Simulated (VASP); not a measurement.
# Si (Fd-3m) in VASP: vibrations by perturbation theory with PBE

Aim: the vibrations by perturbation theory of Si with PBE.

Program: VASP 6.6.1. These are calculated values, not measurements. Logs are shortened: lines on timing, memory, paths and dates and some standing lists are left out, and cuts for length are marked.

## Step 1: The cell of the first run

Symmetry: Fd-3m, No. 227, cubic system. Conventional cell: a = 5.470 Å, b = 5.470 Å, c = 5.470 Å, α = 90.00°, β = 90.00°, γ = 90.00°. Within 3.1 Å of Si (site symmetry -43m) lie 4 Si at 2.37 Å.

## Step 2: Vibrations by perturbation theory, PBE

INCAR

```
  ALGO = Normal
  EDIFF = 1E-8
  ENCUT = 500
  GGA = PE
  GGA_COMPAT = False
  IBRION = 8
  ISIF = 2
  ISMEAR = 0
  LASPH = True
  LCHARG = False
  LEPSILON = True
  LREAL = False
  LWAVE = False
  NBANDS = 11
  NELM = 120
  NSW = 1
  PREC = Accurate
  SIGMA = 0.01
```

KPOINTS

```
k-points
0
Gamma
  8 8 8
```

POSCAR

```
Si
1.0
    0.0000000000      2.7350468776      2.7350468776
    2.7350468776      0.0000000000      2.7350468776
    2.7350468776      2.7350468776      0.0000000000
Si
2
Direct
    0.7500000000      0.7500000000      0.7500000000
    0.5000000000      0.5000000000      0.5000000000
```

Potentials or basis: VASP PAW PBE potentials, release 64 (Si).

Command:

```
cat potpaw_PBE.64/Si/POTCAR > POTCAR
mpirun -np 1 vasp_std > vasp.out
```

OUTCAR:

```text
EDIFF = 1E-8
   ENCUT = 500
   GGA = PE
   IBRION = 8
   ISIF = 2
   ISMEAR = 0
   LASPH = True
   LEPSILON = True
   LREAL = False
   NELM = 120
   NSW = 1
   PREC = Accurate

 ion  position               nearest neighbor table
   1  0.750  0.750  0.750-   2 2.37   2 2.37   2 2.37   2 2.37
   2  0.500  0.500  0.500-   1 2.37   1 2.37   1 2.37   1 2.37

  LATTYP: Found a face centered cubic cell.
 ALAT       =     5.4700937552

  Lattice vectors:

 A1 = (   0.0000000000,   2.7350468776,   2.7350468776)
 A2 = (   2.7350468776,   0.0000000000,   2.7350468776)
 A3 = (   2.7350468776,   2.7350468776,   0.0000000000)

Analysis of symmetry for initial positions (statically):
=====================================================================
 Subroutine PRICEL returns:
 Original cell was already a primitive cell.

 Routine SETGRP: Setting up the symmetry group for a
 face centered cubic supercell.

 Subroutine GETGRP returns: Found 48 space group operations
 (whereof 24 operations were pure point group operations)
 out of a pool of 48 trial point group operations.

The static configuration has the point symmetry T_d .
 The point group associated with its full space group is O_h .

Analysis of symmetry for dynamics (positions and initial velocities):
=====================================================================
 Subroutine PRICEL returns:
 Original cell was already a primitive cell.

 Routine SETGRP: Setting up the symmetry group for a
 face centered cubic supercell.

 Subroutine GETGRP returns: Found 48 space group operations
 (whereof 24 operations were pure point group operations)
 out of a pool of 48 trial point group operations.

The dynamic configuration has the point symmetry T_d .
 The point group associated with its full space group is O_h .

 Subroutine INISYM returns: Found 48 space group operations
 (whereof 24 operations are pure point group operations),
 and found     1 'primitive' translations

----------------------------------------------------------------------------------------

                                     Primitive cell

  volume of cell :      40.9189

  direct lattice vectors                    reciprocal lattice vectors
     0.000000000  2.735046878  2.735046878    -0.182812223  0.182812223  0.182812223
     2.735046878  0.000000000  2.735046878     0.182812223 -0.182812223  0.182812223
     2.735046878  2.735046878  0.000000000     0.182812223  0.182812223 -0.182812223

  length of vectors
     3.867940388  3.867940388  3.867940388     0.316640059  0.316640059  0.316640059

  position of ions in fractional coordinates (direct lattice)
     0.750000000  0.750000000  0.750000000
     0.500000000  0.500000000  0.500000000

  ion indices of the primitive-cell ions
   primitive index   ion index
                 1           1
                 2           2

----------------------------------------------------------------------------------------

 KPOINTS: k-points

Automatic generation of k-mesh.
[... 487 lines left out ...]
          -0.000000     0.000000    14.767169
 ------------------------------------------------------

 Free energy of the ion-electron system (eV)
  ---------------------------------------------------
  ---------------------------------------------------
  free energy    TOTEN  =        -1.59576276 eV

  energy without entropy =       -1.59576276

------------------------ aborting loop because EDIFF is reached ----------------------------------------

--------------------------------------- Ionic step        2  -------------------------------------------

------------------------ aborting loop because EDIFF is reached ----------------------------------------

--------------------------------------- Ionic step        3  -------------------------------------------

------------------------ aborting loop because EDIFF is reached ----------------------------------------

 PIEZOELECTRIC TENSOR FIELD DIRECTION 3  (e Angst)
 -----------------------------------------------------------------------------
     0.00250 -0.00000  0.00000           (  0.00001  0.00000  0.00000)
    -0.00000  0.00250  0.00000           (  0.00000  0.00001  0.00000)
     0.00000  0.00000 -0.00862           (  0.00000  0.00000 -0.00000)

 PIEZOELECTRIC TENSOR FIELD DIRECTION 3  (C/m^2)
 -----------------------------------------------------------------------------
     0.00098 -0.00000  0.00000
    -0.00000  0.00098  0.00000
     0.00000  0.00000 -0.00338

--------------------------------------- Ionic step        4  -------------------------------------------

 Free energy of the ion-electron system (eV)
  ---------------------------------------------------
  ---------------------------------------------------
  free energy    TOTEN  =        -0.01735147 eV

  energy without entropy =       -0.01735147

------------------------ aborting loop because EDIFF is reached ----------------------------------------

 INTERNAL STRAIN TENSOR  FOR ION    1  DIRECTION 1   (eV/Angst):
 -----------------------------------------------------------------------------
     0.00562  0.00000  0.00000
     0.00000 -0.00174 -8.67612
     0.00000 -8.67612 -0.00174

 MACROSCOPIC STATIC DIELECTRIC TENSOR (including local field effects in DFT)
 ------------------------------------------------------
          14.148003    -0.000000    -0.000000
          -0.000000    14.148003     0.000000
           0.000000     0.000000    14.148003
 ------------------------------------------------------

 PIEZOELECTRIC TENSOR (including local field effects)  for field in x, y, z        (e  Angst)
          XX          YY          ZZ          XY          YZ          ZX
  --------------------------------------------------------------------------------
  x    -0.00000     0.00000    -0.00000     0.00000     0.00000     0.00000
  y     0.00000     0.00000     0.00000     0.00000    -0.00000     0.00000
  z     0.00000     0.00000     0.00000     0.00000     0.00000    -0.00000

 PIEZOELECTRIC TENSOR (including local field effects)  for field in x, y, z        (C/m^2)
          XX          YY          ZZ          XY          YZ          ZX
  --------------------------------------------------------------------------------
  x    -0.00000     0.00000    -0.00000     0.00000     0.00000     0.00000
  y     0.00000     0.00000     0.00000     0.00000    -0.00000     0.00000
  z     0.00000     0.00000     0.00000     0.00000     0.00000    -0.00000

 BORN EFFECTIVE CHARGES (including local field effects) (in |e|, cummulative output)
 ---------------------------------------------------------------------------------
 ion    1
    1    -0.00000    -0.00000    -0.00000
    2     0.00000    -0.00000    -0.00000
    3     0.00000     0.00000    -0.00000
 ion    2
    1     0.00000     0.00000     0.00000
    2    -0.00000     0.00000     0.00000
    3    -0.00000     0.00000     0.00000

 INTERNAL STRAIN TENSOR FOR ION    2 for displacements in x,y,z  (eV/Angst):
          X           Y           Z          XY          YZ          ZX
  --------------------------------------------------------------------------------
  x    -0.00000    -0.00000    -0.00000     0.00000     8.67612     0.00000
  y    -0.00000    -0.00000    -0.00000     0.00000     0.00000     8.67612
  z    -0.00000    -0.00000    -0.00000     8.67612     0.00000     0.00000

 SECOND DERIVATIVES (NOT SYMMETRIZED)
 ------------------------------------
               1X          1Y          1Z          2X          2Y          2Z
  1X   -13.049205    0.000000    0.000000   13.049205    0.000000    0.000000
  1Y     0.000000  -13.049205    0.000000    0.000000   13.049205    0.000000
  1Z     0.000000    0.000000  -13.049205    0.000000    0.000000   13.049205
  2X    13.049205    0.000000    0.000000  -13.049205    0.000000    0.000000
  2Y     0.000000   13.049205    0.000000    0.000000  -13.049205    0.000000
  2Z     0.000000    0.000000   13.049205    0.000000    0.000000  -13.049205

 Eigenvectors and eigenvalues of the dynamical matrix
 ----------------------------------------------------

   1 f  =   15.070253 THz    94.689189 2PiTHz  502.689514 cm-1    62.325528 meV
             X         Y         Z           dx          dy          dz
      4.102570  4.102570  4.102570     0.707107    0.000000    0.000000
      2.735047  2.735047  2.735047    -0.707107    0.000000    0.000000
[... 16 lines left out ...]
   5 f  =    0.000000 THz     0.000000 2PiTHz    0.000000 cm-1     0.000000 meV
             X         Y         Z           dx          dy          dz
      4.102570  4.102570  4.102570     0.707107    0.000000    0.000000
      2.735047  2.735047  2.735047     0.707107    0.000000    0.000000

   6 f/i=    0.000000 THz     0.000001 2PiTHz    0.000006 cm-1     0.000001 meV
             X         Y         Z           dx          dy          dz
      4.102570  4.102570  4.102570     0.000000    0.264708    0.655690
      2.735047  2.735047  2.735047     0.000000    0.264708    0.655690

--------------------------------------------------------------------------------------------------------

 MACROSCOPIC STATIC DIELECTRIC TENSOR IONIC CONTRIBUTION
 ------------------------------------------------------
           0.000000     0.000000    -0.000000
           0.000000     0.000000     0.000000
          -0.000000     0.000000     0.000000
 ------------------------------------------------------

 ELASTIC MODULI CONTR FROM IONIC RELAXATION (kBar)
 Direction    XX          YY          ZZ          XY          YZ          ZX
 --------------------------------------------------------------------------------
 XX          -0.0000     -0.0000     -0.0000      0.0000      0.0000      0.0000
 YY          -0.0000     -0.0000     -0.0000      0.0000      0.0000      0.0000
 ZZ          -0.0000     -0.0000     -0.0000      0.0000      0.0000      0.0000
 XY           0.0000      0.0000      0.0000   -225.8673      0.0000      0.0000
 YZ           0.0000      0.0000      0.0000      0.0000   -225.8673      0.0000
 ZX           0.0000      0.0000      0.0000      0.0000      0.0000   -225.8673
 --------------------------------------------------------------------------------

 PIEZOELECTRIC TENSOR IONIC CONTR  for field in x, y, z        (C/m^2)
          XX          YY          ZZ          XY          YZ          ZX
  --------------------------------------------------------------------------------
  x    -0.00000    -0.00000    -0.00000     0.00000     0.00000     0.00000
  y    -0.00000    -0.00000    -0.00000     0.00000    -0.00000     0.00000
  z    -0.00000    -0.00000    -0.00000     0.00000    -0.00000     0.00000
```

Wall time 5.6 min (1 thread of Intel Xeon 8259CL, shared host); peak memory 0.23 GiB.

What came out:

* Electronic dielectric tensor (diagonal): 14.15
* Born charges (mean of the diagonal): Si +0.00 e
* Highest phonon frequency at Γ: 503 cm⁻¹

Phonon frequencies in cm⁻¹ (negative: imaginary):
| q point | frequencies |
| --- | --- |
| (0.000, 0.000, 0.000) | 0 0 0 503 503 503 |

Electronic dielectric tensor:
```
14.15  0.00  0.00
 0.00 14.15  0.00
 0.00  0.00 14.15
```

Born effective charge tensors (e):
atom 1, Si
```
0.00 0.00 0.00
0.00 0.00 0.00
0.00 0.00 0.00
```
atom 2, Si
```
0.00 0.00 0.00
0.00 0.00 0.00
0.00 0.00 0.00
```
